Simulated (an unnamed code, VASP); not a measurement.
## Two plane-wave programs on MoSeS

Contents of INCAR:

```
SYSTEM = MoSeS
  PREC = Accurate
  ENCUT = 400
  EDIFF = 1E-6
  ISMEAR = 0
  SIGMA = 0.04
  LREAL = .False.
  LASPH = .True.
  NELM = 120
  ALGO = Normal
  ISIF = 2
  LWAVE = .False.
  LCHARG = .False.
  LDIPOL = .True.
  IDIPOL = 3
  DIPOL = 0.5 0.5 0.611
  GGA = CA
  NBANDS = 49
  GGA_COMPAT = .False.
  NELMDL = -8
```

The input KPOINTS:

```
Automatic mesh
0
Gamma
  9 9 1
  0 0 0
```

The input POSCAR:

```
MoSeS
1.0
    0.0000000000      5.5102133026      0.0000000000
   -4.7719847003     -2.7551066513      0.0000000000
    0.0000000000      0.0000000000     24.1254729214
S Mo Se
3 3 3
Direct
    0.5000000000      0.0000000000      0.5424568282
    0.1666666667      0.3333333333      0.5401333478
    0.8333333333      0.6666666667      0.5486059420
    0.8325872950      0.3308591812      0.6090584132
    0.4982718862      0.6674127050      0.6090584132
    0.1691408188      0.0017281138      0.6090584132
    0.5000000000      0.0000000000      0.6794281671
    0.1666666667      0.3333333333      0.6791371330
    0.8333333333      0.6666666667      0.6788347050
```

Input for the unnamed code:

```yaml
crystal:
  lattice:
    - [0.0, 5.5102133026, 0.0]
    - [-4.7719847003, -2.7551066513, 0.0]
    - [0.0, 0.0, 24.1254729214]
  atoms:
    - { symbol: S, position: [0.5, 0.0, 0.5424568282] }
    - { symbol: S, position: [0.1666666667, 0.3333333333, 0.5401333478] }
    - { symbol: S, position: [0.8333333333, 0.6666666667, 0.548605942] }
    - { symbol: Mo, position: [0.832587295, 0.3308591812, 0.6090584132] }
    - { symbol: Mo, position: [0.4982718862, 0.667412705, 0.6090584132] }
    - { symbol: Mo, position: [0.1691408188, 0.0017281138, 0.6090584132] }
    - { symbol: Se, position: [0.5, 0.0, 0.6794281671] }
    - { symbol: Se, position: [0.1666666667, 0.3333333333, 0.679137133] }
    - { symbol: Se, position: [0.8333333333, 0.6666666667, 0.678834705] }
basis:
  ecutwfc: 420
kpoints:
  mp_grid: { grid: [9, 9, 1] }
hamiltonian:
  xc: lda
  pseudopotentials: { kind: paw, paw: { folder: soft_1 } }
scf:
  occupations: { method: gaussian, width: 0.04 }
  n_extra_bands: 9
  max_iter: 160
output:
  forces: true
  eigenvalues: true
  write_density: true
  write_potential: true
  elf: true
  volumetric_format: npy
efield:
  axis: 3
  dipole_correction: true
```

Alike in both runs: task single point; functional LDA; k mesh 9 × 9 × 1; occupations gaussian, width 0.04 eV; no spin polarisation.

|  | VASP | unnamed code |
| --- | --- | --- |
| version | VASP 6.6.1 | unnamed code |
| potentials or method | VASP PAW LDA potentials, release 64 (S, Mo_sv, Se) | scalar-relativistic, plane waves, PAW |
| plane-wave cutoff (eV) | 400 | 420 |
| valence electrons in the cell | 78 | 108 |

```csv
,VASP,unnamed code,unnamed code less VASP
gap on the k mesh at the Fermi level (eV),1.68,1.68,-0.005
least direct gap on the mesh (eV),1.79,1.79,-0.004
rms of the force components (eV/Å),0.528,0.522,-0.0060
```

The unnamed code warns that its potentials were made for another functional, while VASP's fit it. LDA's correlation is that of Perdew and Zunger in VASP and of Perdew and Wang (1992) in the unnamed code. Atom by atom the forces differ by 0.035 eV/Å (rms over components). VASP's potentials hold 78 valence electrons a cell and the unnamed code's 108, so a difference there can come from the potentials and not from the codes. The unnamed code's warnings: xc potential rough in thin density.

Run times:

|  | unnamed code | VASP |
| --- | --- | --- |
| wall time | 32 s | not given |
| run on | 2 threads | 1 core |
| processor | AMD EPYC 7R13 (Zen 3) | AMD EPYC 7R13 |
| launch command | `dft run input.yaml --threads 2 --pin off --max-ram 22528MiB --backend cpu --events-out ev --progress --plain --runs-dir out` | `mpirun -np 1 vasp_std > vasp.out` |

Each time is that of a single run on a host shared with other jobs, which can slow it. A time includes anything else that the run computed. The unnamed code was a development build. These times show the scale of the cost.
